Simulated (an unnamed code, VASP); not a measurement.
# Cu: VASP beside the unnamed code

```xyz
1
Lattice="-1.4428 1.3346 1.3761 1.4428 -1.3346 1.3761 1.4428 1.3346 -1.3761" Properties=species:S:1:pos:R:3 pbc="T T T"
Cu    0.0000    0.0000    0.0000
```

Change from the starting cell: strain -0.0750 x Voigt [0, 1, 0, 0, 0, 0], atoms carried along.

Alike in both runs: task single point; functional r2SCAN; k mesh 24 × 24 × 24; occupations gaussian, width 0.15 eV; no spin polarisation.

|  | VASP | unnamed code |
| --- | --- | --- |
| version | VASP 6.6.1 | unnamed code |
| potentials or method | VASP PAW PBE potentials, release 64 (Cu) | scalar-relativistic, plane waves, PAW |
| plane-wave cutoff (eV) | 520 | 500 |
| valence electrons in the cell | 11 | 19 |

The unnamed code gave:

* gap on the k mesh at the Fermi level (eV): none
* pressure (GPa): 15.7
* traceless stress, the component that is largest in VASP (GPa): -0.69

Task: What did VASP give for the same quantities?

Result: gap on the k mesh at the Fermi level (eV): none; pressure (GPa): 16.5; traceless stress, the component that is largest in VASP (GPa): -0.67.

VASP's potentials were made for PBE, not for r2SCAN. A gap of «none» marks a metal or a gap that the smearing closes. VASP's potentials hold 11 valence electrons a cell and the unnamed code's 19, so a difference there can come from the potentials and not from the codes.

Cost of the runs:

|  | VASP | unnamed code |
| --- | --- | --- |
| wall time | not given | 33 s |
| run on | 1 core | 1 thread |
| processor | Intel Xeon Platinum 8488C (Sapphire Rapids) | Intel Xeon Platinum 8488C (Sapphire Rapids) |
| launch command | `mpirun -np 1 vasp_std > vasp.out` | `dft run input.yaml --threads 1 --pin off --max-ram 2560MiB --backend cpu --events-out ev --progress --plain --runs-dir out` |

Each time is that of a single run on a host shared with other jobs, which can slow it. A time includes anything else that the run computed. The unnamed code was a development build. These times show the scale of the cost.
